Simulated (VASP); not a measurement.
Set up this calculation in VASP 6.6.1, as the native input.

```yaml
Task: single point
Functional: r2SCAN
Dispersion: rVV10
Potentials_or_basis: VASP PAW PBE potentials, release 64 (Zn, S)
Cutoff: 550 eV
k_mesh: 8 × 8 × 8
Occupations: gaussian, width 0.02 eV
Spin: no spin polarisation
Dipole_correction: no
Further_INCAR_settings: ALGO = Normal; EDIFF = 1e-06; NBANDS = 16
```

ZnS:

```
CELL_PARAMETERS angstrom
0.00000 2.68500 2.68500
2.68500 0.00000 2.68500
2.68500 2.68500 0.00000
ATOMIC_POSITIONS crystal
Zn 0.00000 0.00000 0.00000
S 0.25000 0.25000 0.25000
```

One way to write it, as run:

POSCAR

```
ZnS
1.0
    0.0000000000      2.6850000000      2.6850000000
    2.6850000000      0.0000000000      2.6850000000
    2.6850000000      2.6850000000      0.0000000000
Zn S
1 1
Direct
    0.0000000000      0.0000000000      0.0000000000
    0.2500000000      0.2500000000      0.2500000000
```

INCAR.step1

```
SYSTEM = ZnS
ALGO = Normal
EDIFF = 1E-5
ENCUT = 550
GGA = PE
GGA_COMPAT = .FALSE.
ISMEAR = 0
LASPH = .TRUE.
LCHARG = .FALSE.
LREAL = .FALSE.
LWAVE = .TRUE.
NBANDS = 16
NELM = 120
PREC = Accurate
SIGMA = 0.02
```

INCAR.step2

```
SYSTEM = ZnS
ALGO = Normal
BPARAM = 11.95
CPARAM = 0.0093
EDIFF = 1E-6
ENCUT = 550
GGA_COMPAT = .FALSE.
ISIF = 2
ISMEAR = 0
ISTART = 1
IVDW_NL = 2
LASPH = .TRUE.
LCHARG = .FALSE.
LMIXTAU = .TRUE.
LREAL = .FALSE.
LUSE_VDW = .TRUE.
LWAVE = .FALSE.
METAGGA = R2SCAN
NBANDS = 16
NELM = 120
PREC = Accurate
SIGMA = 0.02
```

KPOINTS

```
k-points
0
G
  8 8 8
  0 0 0
```

Potentials or basis: VASP PAW PBE potentials, release 64 (Zn, S).

Command:

```sh
$ cat potpaw_PBE.64/Zn/POTCAR potpaw_PBE.64/S/POTCAR > POTCAR
$ cp INCAR.step1 INCAR
$ mpirun -np 1 vasp_std > vasp.out
$ cp INCAR.step2 INCAR
$ mpirun -np 1 vasp_std > vasp.out
```

Results of the run:

| Item | Value |
| --- | --- |
| Pressure | 0.0 GPa |
| Band gap on the k mesh | 2.71 eV |

Caveat: the PAW data sets were made with another functional, which shifts forces and pressure a little.

Wall time 2.3 min on 1 thread of Intel Xeon 8481C (shared host), peak memory 0.29 GiB.
